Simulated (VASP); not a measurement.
## Si3Cl2: single point with PBE

The system is Si3Cl2.

```
CELL_PARAMETERS angstrom
8.24469 0.00000 0.02767
0.00000 3.73972 0.00000
-3.73027 0.00000 9.35024
ATOMIC_POSITIONS crystal
Si 0.90794 0.75000 0.78413
Si 0.09206 0.25000 0.21587
Si 0.06887 0.75000 0.37467
Si 0.93113 0.25000 0.62533
Si 0.83636 0.75000 0.46151
Si 0.16364 0.25000 0.53849
Cl 0.57628 0.75000 0.32722
Cl 0.42372 0.25000 0.67278
Cl 0.16650 0.75000 0.93867
Cl 0.83350 0.25000 0.06133
```

The cell was generated, and may not be a known phase.

```json
{
  "Program": "VASP 6.6.1",
  "Task": "single point",
  "Functional": "PBE",
  "Potentials or basis": "VASP PAW PBE potentials, release 64 (Si, Cl)",
  "Cutoff": "500 eV",
  "k mesh": "4 × 8 × 4",
  "Occupations": "gaussian, width 0.1 eV",
  "Spin": "no spin polarisation",
  "Dipole correction": "no",
  "Further INCAR settings": "ALGO = Normal; EDIFF = 1e-06; NBANDS = 37"
}
```

The pressure is -0.1 GPa and the largest force is 0.047 eV/Å. The band gap on the k mesh is zero (bands 26 and 27 overlap by 0.10 eV).

Forces on the atoms (eV/Å):
```
Si   0.029  0.000  0.019
Si  -0.029  0.000 -0.019
Si  -0.006  0.000  0.000
Si   0.006  0.000  0.000
Si  -0.037  0.000 -0.029
Si   0.037  0.000  0.029
Cl   0.036  0.000  0.028
Cl  -0.036  0.000 -0.028
Cl  -0.025  0.000 -0.025
Cl   0.025  0.000  0.025
```

Stress tensor (GPa, compression positive):
```
-0.15  0.00 -0.08
 0.00 -0.06  0.00
-0.08  0.00 -0.13
```

Levels at points of the mesh, in eV from the Fermi level:
```
           k point  band 24  band 25  band 26  band 27  band 28  band 29
(0.00, 0.00, 0.00)    -1.07    -0.88    -0.52     0.92     1.38     1.57
(0.50, 0.00, 0.00)    -1.04    -0.70    -0.49     0.98     1.41     1.71
(0.00, 0.50, 0.00)    -2.22    -1.67    -1.67     0.67     0.67     1.68
(0.50, 0.50, 0.00)    -2.32    -1.65    -1.65     0.63     0.63     1.61
(0.00, 0.00, 0.50)    -1.39    -1.02     0.03     1.02     1.24     1.35
(0.50, 0.00, 0.50)    -1.30    -1.00     0.03     1.05     1.29     1.58
(0.00, 0.50, 0.50)    -2.21    -1.62    -1.62     0.65     0.65     1.58
(0.50, 0.50, 0.50)    -2.16    -1.62    -1.62     0.72     0.72     1.56
```

It took 6.3 min on 1 thread of Oxide Virtual Turin-like Processor, on a shared host, peak memory 0.54 GiB.
